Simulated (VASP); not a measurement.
Here is a VASP 6.6.1 calculation.

Contents of INCAR:

```
PREC = Accurate
ENCUT = 520
EDIFF = 1E-6
ISMEAR = 0
SIGMA = 0.1
LREAL = F
LASPH = T
NELM = 80
ALGO = Fast
ISIF = 2
LWAVE = F
LCHARG = F
GGA = PE
NBANDS = 19
```

File KPOINTS:

```
regular mesh
0
Gamma
  18 18 18
```

POSCAR

```
Cr
1.0
    2.9617432169      0.0000000000      0.0000000000
    0.0000000000      2.9617432169      0.0000000000
    0.0000000000      0.0000000000      2.7794820959
Cr
2
Direct
    0.0000000000      0.0000000000      0.0000000000
    0.5000000000      0.5000000000      0.5000000000
```

Potentials or basis: VASP PAW PBE potentials, release 64 (Cr_pv).

Command:

```console
$ cat potpaw_PBE.64/Cr_pv/POTCAR > POTCAR
$ mpirun -np 1 vasp_std > vasp.out
```

Problem. Estimate the pressure.

Solution. -12.2 GPa.

Problem. Predict the band gap on the k mesh.

Solution. Zero (bands 12 and 13 overlap by 1.63 eV).

Stress tensor (GPa, compression positive):
```
-18.68   0.00   0.00
  0.00 -18.68   0.00
  0.00   0.00   0.92
```

Caveat: the cell differs from its parent crystal (biaxial strain in the a-b plane: +4.0 %); the stress differs along the axes, from -19 to 1 GPa; the run has no spin polarisation. Spin polarisation is off, so any magnetic state and its effect on volume and gap are missing.

The PBE single point behind this (2 atoms in its input) took 8.3 min of wall time on one MPI rank of AMD EPYC 7571. The host was shared, so the time is rough.
